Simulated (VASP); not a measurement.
# Si2Te4S (P2/m) in VASP: single point with PBE

Aim: the single point of Si2Te4S with PBE.

Program: VASP 6.6.1. These are calculated values, not measurements. Logs are shortened: lines on timing, memory, paths and dates and some standing lists are left out, and cuts for length are marked.

## (1) The cell of the first run

Symmetry: P2/m, No. 10, monoclinic system. Conventional cell: a = 6.889 Å, b = 3.906 Å, c = 7.135 Å, α = 90.00°, β = 108.21°, γ = 90.00°. Within 3.6 Å of Si (site symmetry 2/m) lie 6 Te at 2.75 to 2.77 Å. Within 3.7 Å of Si (site symmetry 2/m) lie 6 Te at 2.78 to 2.83 Å. Te (site symmetry m) has 3 Si at 2.75 to 2.78 Å and 1 S at 2.94 Å within 3.6 Å. Te (site symmetry m) has 3 Si at 2.77 to 2.83 Å and 2 S at 2.90 Å within 3.7 Å. S (site symmetry 2/m) has 6 Te at 2.90 to 2.94 Å and 2 S at 3.91 Å and 6 Si at 4.07 to 4.11 Å within 4.2 Å.

The cell was generated, and may not be a known phase.

## (2) Single point, PBE

File INCAR:

```
SYSTEM = Si2Te4S
  PREC = Accurate
  ENCUT = 500
  EDIFF = 1E-6
  ISMEAR = 0
  SIGMA = 0.2
  LREAL = .FALSE.
  LASPH = .TRUE.
  NELM = 120
  ALGO = Normal
  ISIF = 2
  LWAVE = .FALSE.
  LCHARG = .FALSE.
  GGA = PE
  NBANDS = 28
  GGA_COMPAT = .FALSE.
```

File KPOINTS:

```
Automatic mesh
0
G
  3 4 3
  0 0 0
```

File POSCAR:

```
Si2Te4S
1.0
    6.8891964553      0.0000000000     -0.0287761934
    0.0000000000      3.9064919806      0.0000000000
   -2.2012460833      0.0000000000      6.7866583423
Si Te S
2 4 1
Direct
    0.5000000000      0.0000000000      0.5000000000
    0.0000000000      0.5000000000      0.5000000000
    0.2485591538      0.0000000000      0.7322372441
    0.2606674082      0.5000000000      0.2616596658
    0.7514408462      0.0000000000      0.2677627559
    0.7393325918      0.5000000000      0.7383403342
    0.0000000000      0.0000000000      0.0000000000
```

Potentials or basis: VASP PAW PBE potentials, release 64 (Si, Te, S).

On the command line:

```sh
$ cat potpaw_PBE.64/Si/POTCAR potpaw_PBE.64/Te/POTCAR potpaw_PBE.64/S/POTCAR > POTCAR
$ mpirun -np 1 vasp_std > vasp.out
```

OUTCAR:

```text
SYSTEM = Si2Te4S
   PREC = Accurate
   ENCUT = 500
   EDIFF = 1E-6
   ISMEAR = 0
   LREAL = .FALSE.
   LASPH = .TRUE.
   NELM = 120
   ISIF = 2
   GGA = PE

 ion  position               nearest neighbor table
   1  0.500  0.000  0.500-   3 2.75   5 2.75   4 2.77   6 2.77   4 2.77   6 2.77
   2  0.000  0.500  0.500-   3 2.78   5 2.78   3 2.78   5 2.78   4 2.83   6 2.83
   3  0.249  0.000  0.732-   1 2.75   2 2.78   2 2.78   7 2.94
   4  0.261  0.500  0.262-   1 2.77   1 2.77   2 2.83   7 2.90   7 2.90
   5  0.751  0.000  0.268-   1 2.75   2 2.78   2 2.78   7 2.94
   6  0.739  0.500  0.738-   1 2.77   1 2.77   2 2.83   7 2.90   7 2.90
   7  0.000  0.000  0.000-   4 2.90   6 2.90   4 2.90   6 2.90   5 2.94   3 2.94

  LATTYP: Found a simple monoclinic cell.
 ALAT       =     6.8892565542
 B/A-ratio  =     0.5670411531
 C/A-ratio  =     1.0356297495
 COS(beta)  =    -0.3124964715

  Lattice vectors:

 A1 = (   6.8891964553,   0.0000000000,  -0.0287761934)
 A2 = (   0.0000000000,   3.9064919806,   0.0000000000)
 A3 = (  -2.2012460833,   0.0000000000,   6.7866583423)

Analysis of symmetry for initial positions (statically):
=====================================================================
 Subroutine PRICEL returns:
 Original cell was already a primitive cell.

 Routine SETGRP: Setting up the symmetry group for a
 simple monoclinic supercell.

 Subroutine GETGRP returns: Found  4 space group operations
 (whereof  4 operations were pure point group operations)
 out of a pool of  4 trial point group operations.

The static configuration has the point symmetry C_2h.

Analysis of symmetry for dynamics (positions and initial velocities):
=====================================================================
 Subroutine PRICEL returns:
 Original cell was already a primitive cell.

 Routine SETGRP: Setting up the symmetry group for a
 simple monoclinic supercell.

 Subroutine GETGRP returns: Found  4 space group operations
 (whereof  4 operations were pure point group operations)
 out of a pool of  4 trial point group operations.

The dynamic configuration has the point symmetry C_2h.

 Subroutine INISYM returns: Found  4 space group operations
 (whereof  4 operations are pure point group operations),
 and found     1 'primitive' translations

----------------------------------------------------------------------------------------

                                     Primitive cell

  volume of cell :     182.3991

  direct lattice vectors                    reciprocal lattice vectors
     6.889196455  0.000000000 -0.028776193     0.145351733  0.000000000  0.047144694
     0.000000000  3.906491981  0.000000000     0.000000000  0.255984143  0.000000000
    -2.201246083  0.000000000  6.786658342     0.000616308  0.000000000  0.147547820

  length of vectors
     6.889256554  3.906491981  7.134719040     0.152806245  0.255984143  0.147549107

  position of ions in fractional coordinates (direct lattice)
     0.500000000  0.000000000  0.500000000
     1.000000000  0.500000000  0.500000000
     0.248559154  0.000000000  0.732237244
     0.260667408  0.500000000  0.261659666
     0.751440846  0.000000000  0.267762756
     0.739332592  0.500000000  0.738340334
     0.000000000  0.000000000  0.000000000

  ion indices of the primitive-cell ions
   primitive index   ion index
                 1           1
                 2           2
                 3           3
                 4           4
                 5           5
                 6           6
                 7           7

----------------------------------------------------------------------------------------

 KPOINTS: Automatic mesh

Automatic generation of k-mesh.
 Grid dimensions read from file:
 generate k-points for:    3    4    3

 Generating k-lattice:

  Cartesian coordinates                     Fractional coordinates (reciprocal lattice)
     0.048450578  0.000000000  0.015714898     0.333333333  0.000000000 -0.000000000
     0.000000000  0.063996036  0.000000000     0.000000000  0.250000000  0.000000000
     0.000205436  0.000000000  0.049182607     0.000000000  0.000000000  0.333333333

  Length of vectors
     0.050935415  0.063996036  0.049183036

  Shift w.r.t. Gamma in fractional coordinates (k-lattice)
     0.000000000  0.000000000  0.000000000

 Subroutine IBZKPT returns following result:
 ===========================================

 Found     15 irreducible k-points:

 Following reciprocal coordinates:
            Coordinates               Weight
  0.000000  0.000000  0.000000      1.000000
  0.333333  0.000000  0.000000      2.000000
  0.000000  0.250000  0.000000      2.000000
  0.333333  0.250000  0.000000      4.000000
  0.000000  0.500000  0.000000      1.000000
  0.333333  0.500000  0.000000      2.000000
  0.000000  0.000000  0.333333      2.000000
  0.333333  0.000000  0.333333      2.000000
 -0.333333  0.000000  0.333333      2.000000
  0.000000  0.250000  0.333333      4.000000
  0.333333  0.250000  0.333333      4.000000
 -0.333333  0.250000  0.333333      4.000000
  0.000000  0.500000  0.333333      2.000000
  0.333333  0.500000  0.333333      2.000000
 -0.333333  0.500000  0.333333      2.000000
   k-points           NKPTS =     15   k-points in BZ     NKDIM =     15   number of bands    NBANDS=     28
   number of dos      NEDOS =    301   number of ions     NIONS =      7
   total plane-waves  NPLWV =  75600
   dimension x,y,z NGX =    50 NGY =   28 NGZ =   54
   dimension x,y,z NGXF=   100 NGYF=   56 NGZF=  108
   ions per type =               2   4   1
   NGX,Y,Z   is equivalent  to a cutoff of  12.07, 11.92, 12.58 a.u.
   NGXF,Y,Z  is equivalent  to a cutoff of  24.13, 23.83, 25.17 a.u.
 SYSTEM =  Si2Te4S
   PREC   = accura    normal or accurate (medium, high low for compatibility)
   ISTART =      0    job   : 0-new  1-cont  2-samecut
   ICHARG =      2    charge: 1-file 2-atom 10-const
   ISPIN  =      1    spin polarized calculation?
   LNONCOLLINEAR =      F non collinear calculations
   LSORBIT =      F    spin-orbit coupling
   LASPH  =      T    aspherical Exc in radial PAW
   ENCUT  =  500.0 eV  36.75 Ry    6.06 a.u.  12.56  7.12 13.01*2*pi/ulx,y,z
   NELM   =    120;   NELMIN=  2; NELMDL= -5     # of ELM steps
   EDIFF  = 0.1E-05   stopping-criterion for ELM
   LREAL  =      F    real-space projection
   EDIFFG = 0.1E-04   stopping-criterion for IOM
   NSW    =      0    number of steps for IOM
   IBRION =     -1    ionic relax: 0-MD 1-quasi-New 2-CG
   NFREE  =      0    steps in history (QN), initial steepest desc. (CG)
   ISIF   =      2    stress and relaxation
   ISYM   =      2    0-nonsym 1-usesym 2-fastsym
   POTIM  = 0.5000    time-step for ionic-motion
   TEBEG  =    0.0;   TEEND  =   0.0 temperature during run
   PSTRESS=    0.0 pullay stress
   NELECT =      38.0000    total number of electrons
   NUPDOWN=      -1.0000    fix difference up-down
   EMIN   =  10.00;   EMAX   =-10.00  energy-range for DOS
   EFERMI =   0.00;   METHOD = LEGACY
   ISMEAR =     0;   SIGMA  =   0.20  broadening in eV -4-tet -1-fermi 0-gaus
   EFERMI_NEDOS =   21; number of points for ismear=-14 and -15
   IALGO  =     38    algorithm
   IMIX   =      4    mixing-type and parameters
     AMIX     =   0.40;   BMIX     =  1.00
     AMIX_MAG =   1.60;   BMIX_MAG =  1.00
  volume/ion in A,a.u.               =      26.06       175.84
  Fermi-wavevector in a.u.,A,eV,Ry     =   0.970499  1.833977 12.814898  0.941868
  Thomas-Fermi vector in A             =   2.100639
   LORBIT       =      0    0 simple, 1 ext, 2 COOP (PROOUT), +10 PAW based schemes
   GGA     = PE    functional components
   LHFCALC =     F    Hartree Fock is set to
   AEXX    =    0.0000 exact exchange contribution
   IVDW    =     0    specifies the selected vdW correction
   LEPSILON=     F    determine dielectric tensor
   LRPA    =     F    only Hartree local field effects (RPA)
 non-spin polarized calculation
 Gauss-broadening in eV      SIGMA  =   0.20
  energy-cutoff  :      500.00
  volume of cell :      182.40
 maximum number of plane-waves:      4644
 NGX is ok and might be reduce to    50

 number of electron      38.0000000 magnetization

 Free energy of the ion-electron system (eV)
  ---------------------------------------------------
  ext. energy  EPLUGINS =         0.00000000
  ---------------------------------------------------
  free energy    TOTEN  =       -26.61626784 eV

  energy without entropy =      -26.57048983  energy(sigma->0) =      -26.59337884

 E-fermi :   6.5387     XC(G=0):  -9.5500

 val. band max:        6.4724163396   @ k =  -0.3333   0.0000   0.3333
 cond. band min:       6.5776995981   @ k =   0.0000   0.0000   0.0000
 fundamental gap:      0.1052832585
 Fermi energy:         6.5387008118

 k-point     1 :       0.0000    0.0000    0.0000
  band No.  band energies     occupation
      1      -7.6535      2.00000
      2      -5.6540      2.00000
      3      -5.1590      2.00000
      4      -4.9183      2.00000
      5      -4.4614      2.00000
      6      -1.2541      2.00000
[... 20 lines left out ...]
     27      10.7158      0.00000
     28      11.0553      0.00000

 k-point     2 :       0.3333    0.0000    0.0000
  band No.  band energies     occupation
      1      -7.4840      2.00000
      2      -6.1162      2.00000
      3      -5.3551      2.00000
      4      -4.7956      2.00000
      5      -4.1708      2.00000
      6      -0.7606      2.00000
[... 20 lines left out ...]
     27      10.3943      0.00000
     28      10.5011      0.00000

 k-point     3 :       0.0000    0.2500    0.0000
  band No.  band energies     occupation
      1      -7.2216      2.00000
      2      -5.3783      2.00000
      3      -4.8104      2.00000
      4      -4.6290      2.00000
      5      -4.3880      2.00000
      6      -1.6224      2.00000
[... 20 lines left out ...]
     27      11.3600      0.00000
     28      11.4439      0.00000

 k-point     4 :       0.3333    0.2500    0.0000
  band No.  band energies     occupation
      1      -7.0850      2.00000
      2      -5.6885      2.00000
      3      -4.9679      2.00000
      4      -4.5701      2.00000
      5      -4.2910      2.00000
      6      -1.0114      2.00000
[... 20 lines left out ...]
     27      11.0653      0.00000
     28      11.4494      0.00000

 k-point     5 :       0.0000    0.5000    0.0000
  band No.  band energies     occupation
      1      -6.5080      2.00000
      2      -5.1965      2.00000
      3      -4.6394      2.00000
      4      -4.3494      2.00000
      5      -4.2814      2.00000
      6      -1.1597      2.00000
[... 20 lines left out ...]
     27      12.1133      0.00000
     28      12.3063      0.00000

 k-point     6 :       0.3333    0.5000    0.0000
  band No.  band energies     occupation
      1      -6.4664      2.00000
      2      -5.0114      2.00000
      3      -4.6314      2.00000
      4      -4.5879      2.00000
      5      -4.3837      2.00000
      6      -1.4171      2.00000
[... 184 lines left out ...]
      5      -3.9852      2.00000
      6      -1.0786      2.00000
[... 20 lines left out ...]
     27      10.8945      0.00000
     28      11.0677      0.00000

 k-point    13 :       0.0000    0.5000    0.3333
  band No.  band energies     occupation
      1      -6.4447      2.00000
      2      -5.0694      2.00000
      3      -4.9100      2.00000
      4      -4.5297      2.00000
      5      -4.1062      2.00000
      6      -1.3246      2.00000
[... 20 lines left out ...]
     27      11.3020      0.00000
     28      11.3456      0.00000

 k-point    14 :       0.3333    0.5000    0.3333
  band No.  band energies     occupation
      1      -6.4167      2.00000
      2      -4.9196      2.00000
      3      -4.7718      2.00000
      4      -4.6781      2.00000
      5      -4.3833      2.00000
      6      -1.3633      2.00000
[... 20 lines left out ...]
     27      10.6495      0.00000
     28      11.4471      0.00000

 k-point    15 :      -0.3333    0.5000    0.3333
  band No.  band energies     occupation
      1      -6.4221      2.00000
      2      -5.0675      2.00000
      3      -4.8603      2.00000
      4      -4.4793      2.00000
      5      -4.2339      2.00000
      6      -1.3567      2.00000
[... 20 lines left out ...]
     27      10.2916      0.00000
     28      10.9847      0.00000

------------------------ aborting loop because EDIFF is reached ----------------------------------------

  FORCE on cell =-STRESS in cart. coord.  units (eV):
  Direction    XX          YY          ZZ          XY          YZ          ZX
  --------------------------------------------------------------------------------------
  -------------------------------------------------------------------------------------
  Total        0.3885950      0.7314120     -0.3162451      0.0000000      0.0000000      0.5779307
  in kB        3.4133835      6.4246573     -2.7778689      0.0000000      0.0000000      5.0764911
  external PRESSURE =       2.3533907 kB  Pullay stress =       0.0000000 kB

 VOLUME and BASIS-vectors are now :
 -----------------------------------------------------------------------------
  energy-cutoff  :      500.00
  volume of cell :      182.40
      direct lattice vectors                 reciprocal lattice vectors
     6.889196455  0.000000000 -0.028776193     0.145351733  0.000000000  0.047144694
     0.000000000  3.906491981  0.000000000     0.000000000  0.255984143  0.000000000
    -2.201246083  0.000000000  6.786658342     0.000616308  0.000000000  0.147547820

 POSITION                                       TOTAL-FORCE (eV/Angst)
 -----------------------------------------------------------------------------------
      2.34398      0.00000      3.37894        -0.000000     -0.000000      0.000000
     -1.10062      1.95325      3.39333        -0.000000     -0.000000      0.000000
      0.10054      0.00000      4.96229        -0.013151     -0.000000      0.062894
      1.21981      1.95325      1.76829         0.040847     -0.000000     -0.034460
      4.58741      0.00000      1.79559         0.013151      0.000000     -0.062894
      3.46814      1.95325      4.98959        -0.040847     -0.000000      0.034460
      0.00000      0.00000      0.00000        -0.000000     -0.000000      0.000000
 -----------------------------------------------------------------------------------
    total drift:                                0.000000     -0.000000     -0.000000

  FREE ENERGIE OF THE ION-ELECTRON SYSTEM (eV)
  ---------------------------------------------------
  free  energy   TOTEN  =       -26.6162678432 eV

  energy  without entropy=      -26.5704898293  energy(sigma->0) =      -26.59337884
```

Run time: 82 s. Hardware: 1 thread of Intel Xeon (Emerald Rapids), shared host; peak memory 0.29 GiB.

Results:

| Quantity | Value |
| --- | --- |
| Free energy | -26.6163 eV |
| Pressure | 0.2 GPa |
| Largest force | 0.064 eV/Å |
| Band gap on the k mesh | zero (bands 19 and 20 overlap by 0.93 eV) |

Forces on the atoms (eV/Å):
```
Si   0.000  0.000  0.000
Si   0.000  0.000  0.000
Te  -0.013  0.000  0.063
Te   0.041  0.000 -0.034
Te   0.013  0.000 -0.063
Te  -0.041  0.000  0.034
S    0.000  0.000  0.000
```

Stress tensor (GPa, compression positive):
```
 0.34  0.00  0.51
 0.00  0.64  0.00
 0.51  0.00 -0.28
```

Levels at points of the mesh, in eV from the Fermi level:
| k point | band 16 | band 17 | band 18 | band 19 | band 20 | band 21 | band 22 | band 23 |
| --- | --- | --- | --- | --- | --- | --- | --- | --- |
| (0.00, 0.00, 0.00) | -0.97 | -0.89 | -0.79 | -0.69 | -0.58 | 0.04 | 0.55 | 2.29 |
| (0.00, 0.50, 0.00) | -1.40 | -1.40 | -0.89 | -0.84 | 0.06 | 0.58 | 1.25 | 3.25 |

Caveat: the k points lie up to 0.40 Å⁻¹ apart, too coarse for converged energies and pressures of a metal; spin-orbit coupling is left out, which moves the levels of the heavy elements.

The gap in the log of VASP goes by the Fermi energy; the results here count the filled bands.